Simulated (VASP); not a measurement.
Runs of VASP 6.6.1 on BaTe. The structure is that of space group I4/mmm (No. 139), or close to it. The cells are those of the table. 

```tsv
level	cell	k mesh	smearing	grid for exact exchange (PRECFOCK)	share of exact exchange	screening parameter	gap on the mesh (eV)	pressure (GPa)
PBE	a = 5.109, b = 5.109, c = 5.294 Å, angles 58.8, 58.8, 62.4°, 2 atoms	6 × 6 × 6	fermi-dirac 0.02 eV	-	-	-	1.67	-1.7
PBE	a = 4.878, b = 4.878, c = 4.996 Å, angles 59.2, 59.2, 61.6°, 2 atoms	6 × 6 × 6	fermi-dirac 0.02 eV	-	-	-	(a)	2.2
HSE06	a = 4.878, b = 4.878, c = 4.996 Å, angles 59.2, 59.2, 61.6°, 2 atoms	4 × 4 × 4	gaussian 0.01 eV	Normal	0.25	0.2079 1/Å	2.08	1.9
r2SCAN	a = 5.109, b = 5.109, c = 5.294 Å, angles 58.8, 58.8, 62.4°, 2 atoms	6 × 6 × 6	gaussian 0.01 eV	-	-	-	(c)	(b)
r2SCAN	a = 4.878, b = 4.878, c = 4.996 Å, angles 59.2, 59.2, 61.6°, 2 atoms	6 × 6 × 6	gaussian 0.01 eV	-	-	-	1.70	2.3
```

Alike in all rows: task single point; potentials or basis VASP PAW PBE potentials, release 64 (Ba_sv, Te); no spin polarisation; cutoff (eV) 520.

Question: Estimate the missing entries.

Answer: (a) 1.36; (b) -1.9; (c) 2.00.

Caveats: spin-orbit coupling is left out, which moves the levels of the heavy elements; the PAW data sets were made with another functional, which shifts forces and pressure a little (at least some runs).

A k mesh can miss the band edges, and the runs leave out spin-orbit coupling on Ba, Te.

Wall-clock times with 2 atoms in the input: PBE single point (2 runs), 27 s each; r2SCAN single point (2 runs), 1.9 to 2.5 min each; HSE06 single point, 11 min. They ran on one MPI rank of AMD EPYC 9R14 (Zen 4). Launch command: `mpirun -np 1 vasp_std > vasp.out`. The times give a sense of scale, and aren't a controlled comparison. The hosts were shared, so the times are rough.
